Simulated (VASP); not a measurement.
Here is a VASP 6.6.1 calculation.

File INCAR:

```
PREC = Accurate ; ENCUT = 520
EDIFF = 1E-7 ; ISMEAR = 0
SIGMA = 0.1 ; LREAL = Auto
LASPH = T ; NELM = 60
ALGO = Fast ; ISIF = 2
LWAVE = F ; LCHARG = F
LDIPOL = T ; IDIPOL = 3
DIPOL = 0.5 0.5 0.500 ; GGA = PE
NBANDS = 85
```

Contents of KPOINTS:

```
regular mesh
0
Gamma
  8 4 1
```

Contents of POSCAR:

```
Bi2Te3
1.0
    4.4688135297      0.0000000000      0.0000000000
    0.0000000000     10.1887468057      0.0000000000
    0.0000000000      0.0000000000     25.4936647246
Te Bi
9 6
Direct
    0.5000000000      0.7948022205      0.2941907364
    0.0000000000      0.5716024578      0.3231479438
    0.5000000000      0.9218119227      0.4120918405
    0.0000000000      0.6986159844      0.4410494479
    0.5000000000      0.4754162216      0.4700066553
    0.0000000000      0.8256256865      0.5589505521
    0.5000000000      0.6024297482      0.5879081595
    0.0000000000      0.3792299854      0.6168653668
    0.5000000000      0.7294394503      0.7058092636
    0.5000000000      0.3694329066      0.3543052077
    0.0000000000      0.1239824719      0.3809346810
    0.0000000000      0.2732466705      0.5011639192
    0.5000000000      0.0277962357      0.5277933925
    0.5000000000      0.1770604343      0.6480226307
    0.0000000000      0.9316099995      0.6746521040
```

Potentials or basis: VASP PAW PBE potentials, release 64 (Te, Bi_d).

Command:

```sh
$ cat potpaw_PBE.64/Te/POTCAR potpaw_PBE.64/Bi_d/POTCAR > POTCAR
$ mpirun -np 1 vasp_std > vasp.out
```

Task: Estimate the largest force.

Result: 0.904 eV/Å.

Task: What does it give for the band gap on the k mesh?

Result: Zero (bands 72 and 73 overlap by 0.08 eV).

Forces on the atoms (eV/Å):
```
Te   0.000 -0.244  0.622
Te   0.000  0.419  0.272
Te   0.000 -0.037 -0.904
Te   0.000 -0.231  0.142
Te   0.000  0.046 -0.155
Te   0.000  0.118 -0.029
Te   0.000 -0.223  0.455
Te   0.000 -0.083  0.275
Te   0.000  0.420 -0.787
Bi   0.000  0.140  0.183
Bi   0.000  0.237  0.375
Bi   0.000 -0.354 -0.630
Bi   0.000  0.375  0.643
Bi   0.000 -0.023 -0.497
Bi   0.000 -0.560  0.036
```

Caveat: spin-orbit coupling is left out, which moves the levels of the heavy elements.

Cost: the PBE single point behind this (15 atoms in its input) took 2.2 h of wall time on one MPI rank of virtual AMD Turin. The host was shared with other jobs, which can slow a run.
